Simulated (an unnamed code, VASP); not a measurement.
## One calculation of ZnS, two programs

The input INCAR:

```
SYSTEM = ZnS
ALGO = Normal
EDIFF = 1E-6
ENCUT = 520
GGA = PS
ISIF = 2
ISMEAR = -1
LASPH = .True.
LCHARG = .False.
LREAL = .False.
LWAVE = .False.
NBANDS = 26
NELM = 80
PREC = Accurate
SIGMA = 0.03
```

The input KPOINTS:

```
k-points
0
Gamma
  8 8 5
  0 0 0
```

File POSCAR:

```
ZnS
1.0
    3.8109987816     -0.0190549939     -0.0190549939
   -1.9220014996      3.3099492556     -0.0069746118
   -0.0311700000     -0.0311700000      6.2340000000
Zn S
2 2
Direct
    0.3333333333      0.6666666667      0.0000000000
    0.6666666667      0.3333333333      0.5000000000
    0.3333333333      0.6666666667      0.3850000000
    0.6666666667      0.3333333333      0.8850000000
```

Input for the unnamed code:

```yaml
crystal:
  lattice:
    - [3.8109987816, -0.0190549939, -0.0190549939]
    - [-1.9220014996, 3.3099492556, -0.0069746118]
    - [-0.03117, -0.03117, 6.234]
  atoms:
    - { symbol: Zn, position: [0.3333333333, 0.6666666667, 0.0] }
    - { symbol: Zn, position: [0.6666666667, 0.3333333333, 0.5] }
    - { symbol: S, position: [0.3333333333, 0.6666666667, 0.385] }
    - { symbol: S, position: [0.6666666667, 0.3333333333, 0.885] }
kpoints:
  mp_grid: { grid: [8, 8, 5] }
  band_path:
    path:
      - [0.0, 0.0, 0.0]
      - [0.0, 0.0, 0.5]
      - [-0.5, 0.5, 0.0]
      - [0.0, 0.0, 0.0]
      - [0.0, -0.5, 0.0]
      - [-0.5, 0.0, 0.5]
      - [0.0, 0.0, 0.0]
      - [-0.5, 0.0, 0.0]
      - [0.0, -0.5, 0.5]
    npoints: 5
scf:
  occupations: { method: fermi_dirac, width: 0.03 }
hamiltonian:
  xc: pbesol
  pseudopotentials: { kind: all_electron, lapw: { basis_error: 0.001 } }
output:
  forces: true
  stress: true
  eigenvalues: true
```

Change from the starting cell: equal xy, yz and zx shear strains of -1 %.

Alike in both runs: task single point; functional PBEsol; k mesh 8 × 8 × 5; occupations fermi-dirac, width 0.03 eV; no spin polarisation.

|  | VASP | unnamed code |
| --- | --- | --- |
| version | VASP 6.6.1 | unnamed code |
| potentials or method | VASP PAW PBE potentials, release 64 (Zn, S), cutoff 520 eV | all-electron LAPW, scalar-relativistic |

The unnamed code gave:

```
gap on the k mesh at the Fermi level (eV)                     : 2.08
pressure (GPa)                                                : -1.3
traceless stress, the component that is largest in VASP (GPa) : -1.22
rms of the force components (eV/Å)                            : 0.184
```

Question: What did VASP give for the same quantities?

Answer: gap on the k mesh at the Fermi level (eV): 2.08; pressure (GPa): -1.1; traceless stress, the component that is largest in VASP (GPa): -1.24; rms of the force components (eV/Å): 0.185.

VASP's potentials were made for PBE, not for PBEsol. Atom by atom the forces differ by 0.002 eV/Å (rms over components). The unnamed code ran all-electron here, and VASP with PAW potentials.

Cost of the runs:

- unnamed code: 188 s of wall time on 1 thread of an Intel Xeon Platinum 8488C (Sapphire Rapids), started by `dft run input.yaml --threads 1 --pin off --max-ram 6144MiB --backend cpu --events-out ev --progress --plain --runs-dir out`.

Each time is that of a single run on a shared host, so it is rough. A time includes anything else that the run computed. The unnamed code was a development build. These times show the scale of the cost.
